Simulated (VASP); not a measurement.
# Ti2SeS (Pmn2_1) in VASP: relaxation of cell and atoms with PBE

Aim: the relaxation of cell and atoms of Ti2SeS with PBE.

Program: VASP 6.6.1. These are calculated values, not measurements. Logs are shortened: lines on timing, memory, paths and dates and some standing lists are left out, and cuts for length are marked.

### Step 1. The cell of the first run

The structure is orthorhombic, space group Pmn2_1 (No. 31). The conventional cell has a = 3.650 Å, b = 6.620 Å, c = 6.320 Å, α = 90.00°, β = 90.00°, γ = 90.00°. Ti (site symmetry m) has 3 Se at 2.64 to 2.84 Å and 3 S at 2.67 to 2.69 Å and 4 Ti at 3.12 to 3.37 Å within 3.5 Å. Within 3.5 Å of Ti (site symmetry m) lie 3 S at 2.64 to 2.84 Å and 3 Se at 2.67 to 2.69 Å and 4 Ti at 3.12 to 3.37 Å. Se (site symmetry m) has 6 Ti at 2.64 to 2.84 Å and 2 S at 3.23 Å within 3.5 Å. S (site symmetry m) has 6 Ti at 2.64 to 2.84 Å and 2 Se at 3.23 Å within 3.5 Å.

### Step 2. Relaxation of cell and atoms, PBE, collinear spin, ferromagnetic start

INCAR

```
SYSTEM = Ti2SeS
ALGO = Normal ; EDIFF = 1E-7
EDIFFG = -0.08 ; ENCUT = 600
GGA = PE ; IBRION = 2
ISIF = 3 ; ISMEAR = 0
ISPIN = 2 ; LASPH = .TRUE.
LCHARG = .FALSE. ; LMAXMIX = 4
LORBIT = 11 ; LREAL = .FALSE.
LWAVE = .FALSE. ; MAGMOM = 1 1 1 1 0 0 0 0
NELM = 150 ; NSW = 36
PREC = Accurate ; SIGMA = 0.15
```

KPOINTS

```
k-points
0
G
  3 2 2
  0 0 0
```

POSCAR

```
Ti2SeS
1.0
    3.6500000000      0.0000000000      0.0000000000
    0.0000000000      6.6200000000      0.0000000000
    0.0000000000      0.0000000000      6.3200000000
Ti Se S
4 2 2
Direct
    0.0000000000      0.2550000000      0.3000000000
    0.5000000000      0.2450000000      0.7000000000
    0.0000000000      0.7550000000      0.2000000000
    0.5000000000      0.7450000000      0.8000000000
    0.0000000000      0.4400000000      0.9300000000
    0.5000000000      0.5600000000      0.4300000000
    0.5000000000      0.0600000000      0.0700000000
    0.0000000000      0.9400000000      0.5700000000
```

Potentials or basis: VASP PAW PBE potentials, release 64 (Ti_sv, Se, S).

The run is started by

```sh
> cat potpaw_PBE.64/Ti_sv/POTCAR potpaw_PBE.64/Se/POTCAR potpaw_PBE.64/S/POTCAR > POTCAR
> mpirun -np 1 vasp_std > vasp.out
```

OUTCAR:

```text
SYSTEM = Ti2SeS
   EDIFF = 1E-7
   EDIFFG = -0.08
   ENCUT = 600
   GGA = PE
   IBRION = 2
   ISIF = 3
   ISMEAR = 0
   ISPIN = 2
   LASPH = .TRUE.
   LORBIT = 11
   LREAL = .FALSE.
   NELM = 150
   NSW = 36
   PREC = Accurate

 ion  position               nearest neighbor table
   1  0.000  0.255  0.300-   5 2.64   7 2.67   7 2.67   8 2.69   6 2.84   6 2.84
   2  0.500  0.245  0.700-   7 2.64   5 2.67   5 2.67   6 2.69   8 2.84   8 2.84
   3  0.000  0.755  0.200-   8 2.64   6 2.67   6 2.67   5 2.69   7 2.84   7 2.84
   4  0.500  0.745  0.800-   6 2.64   8 2.67   8 2.67   7 2.69   5 2.84   5 2.84
   5  0.000  0.440  0.930-   1 2.64   2 2.67   2 2.67   3 2.69   4 2.84   4 2.84
   6  0.500  0.560  0.430-   4 2.64   3 2.67   3 2.67   2 2.69   1 2.84   1 2.84
   7  0.500  0.060  0.070-   2 2.64   1 2.67   1 2.67   4 2.69   3 2.84   3 2.84
   8  0.000  0.940  0.570-   3 2.64   4 2.67   4 2.67   1 2.69   2 2.84   2 2.84

  LATTYP: Found a simple orthorhombic cell.
 ALAT       =     3.6500000000
 B/A-ratio  =     1.7315068493
 C/A-ratio  =     1.8136986301

  Lattice vectors:

 A1 = (  -3.6500000000,   0.0000000000,   0.0000000000)
 A2 = (   0.0000000000,   0.0000000000,   6.3200000000)
 A3 = (   0.0000000000,   6.6200000000,   0.0000000000)

Analysis of symmetry for initial positions (statically):
=====================================================================
 Subroutine PRICEL returns:
 Original cell was already a primitive cell.

 Routine SETGRP: Setting up the symmetry group for a
 simple orthorhombic supercell.

 Subroutine GETGRP returns: Found  4 space group operations
 (whereof  2 operations were pure point group operations)
 out of a pool of  8 trial point group operations.

The static configuration has the point symmetry C_1h.
 The point group associated with its full space group is C_2v.

Analysis of symmetry for dynamics (positions and initial velocities):
=====================================================================
 Subroutine PRICEL returns:
 Original cell was already a primitive cell.

 Routine SETGRP: Setting up the symmetry group for a
 simple orthorhombic supercell.

 Subroutine GETGRP returns: Found  4 space group operations
 (whereof  2 operations were pure point group operations)
 out of a pool of  8 trial point group operations.

The dynamic configuration has the point symmetry C_1h.
 The point group associated with its full space group is C_2v.

[... 138 lines left out ...]
   LRPA    =     F    only Hartree local field effects (RPA)
 conjugate gradient relaxation of ions
 spin polarized calculation
 Gauss-broadening in eV      SIGMA  =   0.15
  energy-cutoff  :      600.00
  volume of cell :      152.71
 maximum number of plane-waves:      5153
 NGX is ok and might be reduce to    30
   NGX = 15   NGY = 27   NGZ = 25

--------------------------------------- Ionic step        1  -------------------------------------------

 number of electron      72.0000004 magnetization       0.0005129

 Free energy of the ion-electron system (eV)
  ---------------------------------------------------
  ext. energy  EPLUGINS =         0.00000000
  ---------------------------------------------------
  free energy    TOTEN  =       -54.71404171 eV

  energy without entropy =      -54.64538199  energy(sigma->0) =      -54.67971185

------------------------ aborting loop because EDIFF is reached ----------------------------------------

  FORCE on cell =-STRESS in cart. coord.  units (eV):
  Direction    XX          YY          ZZ          XY          YZ          ZX
  --------------------------------------------------------------------------------------
  -------------------------------------------------------------------------------------
  Total      -12.7277390    -13.0561727     -9.7750564      0.0000000      0.0000000      0.0000000
  in kB     -133.5346308   -136.9804335   -102.5562000      0.0000000      0.0000000      0.0000000
  external PRESSURE =    -124.3570881 kB  Pullay stress =       0.0000000 kB
[... 111 lines left out ...]
  FREE ENERGIE OF THE ION-ELECTRON SYSTEM (eV)
  ---------------------------------------------------
  free  energy   TOTEN  =       -56.1218429697 eV

  energy  without entropy=      -56.0711018007  energy(sigma->0) =      -56.09647239

[... ionic steps 4 to 8 ...]

--------------------------------------- Ionic step        9  -------------------------------------------

 number of electron      71.9999999 magnetization      -0.0000001

 number of electron      71.9999999 magnetization       0.0000003
[... 85 lines left out ...]
 number of electron      72.0000004 magnetization      -0.0000000

 number of electron      72.0000004 magnetization       0.0000002

 Free energy of the ion-electron system (eV)
  ---------------------------------------------------
  ext. energy  EPLUGINS =         0.00000000
  ---------------------------------------------------
  free energy    TOTEN  =       -56.58535453 eV

  energy without entropy =      -56.54746835  energy(sigma->0) =      -56.56641144

 E-fermi :   8.9550     XC(G=0): -11.3519

 val. band max:        8.8409222273   @ k =   0.3333   0.0000   0.0000
 cond. band min:       8.9770465597   @ k =   0.0000   0.0000   0.0000
 fundamental gap:      0.1361243325
 Fermi energy:         8.9549934026

 spin component 1

 k-point     1 :       0.0000    0.0000    0.0000
  band No.  band energies     occupation
      1     -48.3863      1.00000
      2     -48.3740      1.00000
      3     -48.3461      1.00000
      4     -48.3343      1.00000
      5     -24.7971      1.00000
      6     -24.7601      1.00000
[... 373 lines left out ...]
     44      10.5326      0.00000
     45      10.7742      0.00000
 Fermi energy:         8.9549934026

 spin component 2

 k-point     1 :       0.0000    0.0000    0.0000
  band No.  band energies     occupation
      1     -48.3863      1.00000
      2     -48.3740      1.00000
      3     -48.3461      1.00000
      4     -48.3343      1.00000
      5     -24.7971      1.00000
      6     -24.7601      1.00000
[... 408 lines left out ...]
  FREE ENERGIE OF THE ION-ELECTRON SYSTEM (eV)
  ---------------------------------------------------
  free  energy   TOTEN  =       -56.5853545256 eV

  energy  without entropy=      -56.5474683504  energy(sigma->0) =      -56.56641144

 reached required accuracy - stopping structural energy minimisation

 total charge

# of ion       s       p       d       tot
------------------------------------------
    1        2.151   6.116   1.994  10.261
    2        2.150   6.114   1.999  10.264
    3        2.150   6.114   1.999  10.264
    4        2.151   6.116   1.994  10.261
    5        1.433   2.471   0.064   3.967
    6        1.433   2.471   0.064   3.967
    7        1.314   2.436   0.000   3.749
    8        1.314   2.436   0.000   3.749
--------------------------------------------------
tot         14.096  34.274   8.112  56.483

 magnetization (x)

# of ion       s       p       d       tot
------------------------------------------
    1       -0.000  -0.000   0.000   0.000
    2       -0.000  -0.000  -0.000  -0.000
    3       -0.000  -0.000  -0.000  -0.000
    4       -0.000  -0.000   0.000   0.000
    5       -0.000  -0.000  -0.000  -0.000
    6       -0.000  -0.000  -0.000  -0.000
    7       -0.000  -0.000   0.000  -0.000
    8       -0.000  -0.000   0.000  -0.000
--------------------------------------------------
tot         -0.000  -0.000   0.000  -0.000
```

OSZICAR:

```text
N       E                     dE             d eps       ncg     rms          rms(c)
DAV:   1     0.978974110347E+03    0.97897E+03   -0.37638E+04  1440   0.193E+03
DAV:   2     0.888378914206E+02   -0.89014E+03   -0.87030E+03  1448   0.567E+02
[... 163 lines left out ...]
DAV:   6    -0.565853545661E+02   -0.13943E-04   -0.20477E-04  1986   0.971E-02    0.208E-02
DAV:   7    -0.565853556597E+02   -0.10935E-05   -0.20612E-05  2203   0.337E-02    0.113E-02
DAV:   8    -0.565853549264E+02    0.73327E-06   -0.41767E-06  2184   0.135E-02    0.347E-03
DAV:   9    -0.565853546526E+02    0.27374E-06   -0.94727E-07  2160   0.684E-03    0.173E-03
DAV:  10    -0.565853544765E+02    0.17618E-06   -0.65126E-08   940   0.254E-03    0.417E-04
DAV:  11    -0.565853545256E+02   -0.49092E-07   -0.23653E-08   950   0.121E-03
  11 F= -.56585355E+02 E0= -.56566411E+02  d E =-.112136E-01  mag=     0.0000
```

CONTCAR:

```text
Ti2SeS
   1.00000000000000
     3.3746843373620616    0.0000000000000000    0.0000000000000000
     0.0000000000000000    6.3926223962525937    0.0000000000000000
     0.0000000000000000    0.0000000000000000    6.1007254352301352
  Ti              Se              S
     4     2     2
Direct
     0.0000000000000000    0.2446337952403097    0.3011119297197037
     0.5000000000000000    0.2298221701342952    0.6981783837980281
     0.0000000000000000    0.7701778298657048    0.1981783837980282
     0.5000000000000000    0.7553662047596903    0.8011119297197035
     0.0000000000000000    0.4686952015111236    0.9230810777976295
     0.5000000000000000    0.5313047984888765    0.4230810777976295
     0.5000000000000000    0.0318796969524150    0.0776286086846387
     0.0000000000000000    0.9681203030475849    0.5776286086846386

  0.00000000E+00  0.00000000E+00  0.00000000E+00
  0.00000000E+00  0.00000000E+00  0.00000000E+00
  0.00000000E+00  0.00000000E+00  0.00000000E+00
  0.00000000E+00  0.00000000E+00  0.00000000E+00
  0.00000000E+00  0.00000000E+00  0.00000000E+00
  0.00000000E+00  0.00000000E+00  0.00000000E+00
  0.00000000E+00  0.00000000E+00  0.00000000E+00
  0.00000000E+00  0.00000000E+00  0.00000000E+00
```

It took 16 min on 1 thread of Intel Xeon 6975P-C (Granite Rapids), shared host; peak memory 0.41 GiB.

Results:

```yaml
Free_energy: -56.5854 eV
Relaxed_volume: 16.45 Å³/atom
Relaxed_cell: a = 3.375 Å, b = 6.393 Å, c = 6.101 Å, α = 90.00°, β = 90.00°, γ = 90.00°
Space_group_after_relaxing_to_0.05_Å: Pmn2_1 (No. 31)
Energy_gained_by_relaxing: 233.9 meV/atom
Ionic_steps: 11
Pressure_after_relaxing: -0.3 GPa
Largest_force_after_relaxing: 0.046 eV/Å
Band_gap_on_the_k_mesh: zero (filled and empty bands overlap)
Net_moment: 0.00 μB per cell
Valence_electrons_inside_the_program's_atomic_spheres: Ti 10.26; Se 3.97; S 3.75
```

Forces on the atoms (eV/Å):
```
Ti   0.000 -0.027 -0.003
Ti   0.000 -0.027  0.022
Ti   0.000  0.027  0.022
Ti   0.000  0.027 -0.003
Se   0.000  0.009 -0.026
Se   0.000 -0.009 -0.026
S    0.000 -0.045  0.007
S    0.000  0.045  0.007
```

Step by step:
| step | energy change (eV) | largest force (eV/Å) | pressure (GPa) | volume (Å³) |
| --- | --- | --- | --- | --- |
| 1 | 0.0000 | 1.5117 | -12.44 | 152.71 |
| 2 | -1.2779 | 1.2854 | 10.17 | 122.23 |
| 3 | -1.4078 | 1.3526 | 3.08 | 128.22 |
| 4 | -1.7617 | 0.5052 | 3.11 | 128.38 |
| 5 | -1.7627 | 0.5402 | 3.18 | 128.39 |
| 6 | -1.8061 | 0.2728 | -2.49 | 134.23 |
| 7 | -1.8176 | 0.2726 | -0.81 | 132.35 |
| 8 | -1.8406 | 0.2034 | -0.50 | 131.95 |
| 9 | -1.8601 | 0.2173 | 0.20 | 131.12 |
| 10 | -1.8696 | 0.0972 | -0.10 | 131.42 |
| 11 | -1.8713 | 0.0456 | -0.27 | 131.61 |

Final structure:
```xyz
8
Lattice="3.3747 0.0000 0.0000 0.0000 6.3926 0.0000 0.0000 0.0000 6.1007" Properties=species:S:1:pos:R:3 pbc="T T T"
Ti    0.0000    1.5639    1.8370
Ti    1.6873    1.4692    4.2594
Ti    0.0000    4.9235    1.2090
Ti    1.6873    4.8288    4.8874
Se    0.0000    2.9962    5.6315
Se    1.6873    3.3964    2.5811
S     1.6873    0.2038    0.4736
S     0.0000    6.1888    3.5240
```

Levels at points of the mesh, in eV from the Fermi level:
Spin up:
```csv
k point,band 32,band 33,band 34,band 35,band 36,band 37,band 38,band 39,band 40,band 41
"(0.00, 0.00, 0.00)",-1.78,-1.71,-1.38,-0.62,-0.31,0.02,0.16,0.38,0.82,1.22
"(0.00, 0.50, 0.00)",-2.30,-1.23,-1.00,-0.30,0.15,0.26,0.39,0.43,0.51,1.35
"(0.00, 0.00, 0.50)",-2.32,-1.50,-1.50,-0.33,-0.33,0.06,0.06,0.59,0.59,1.03
"(0.00, 0.50, 0.50)",-2.54,-1.19,-1.19,-0.35,-0.35,0.19,0.19,0.63,0.63,1.01
```
Spin down:
```tsv
k point	band 34	band 35	band 36	band 37	band 38	band 39
(0.00, 0.00, 0.00)	-1.38	-0.62	-0.31	0.02	0.16	0.38
(0.00, 0.50, 0.00)	-1.00	-0.30	0.15	0.26	0.39	0.43
(0.00, 0.00, 0.50)	-1.50	-0.33	-0.33	0.06	0.06	0.59
(0.00, 0.50, 0.50)	-1.19	-0.35	-0.35	0.19	0.19	0.63
```

Caveat: the k points lie up to 0.62 Å⁻¹ apart in the final cell; the relaxation stopped at a loose force limit of 0.08 eV/Å, so its end isn't a converged minimum.
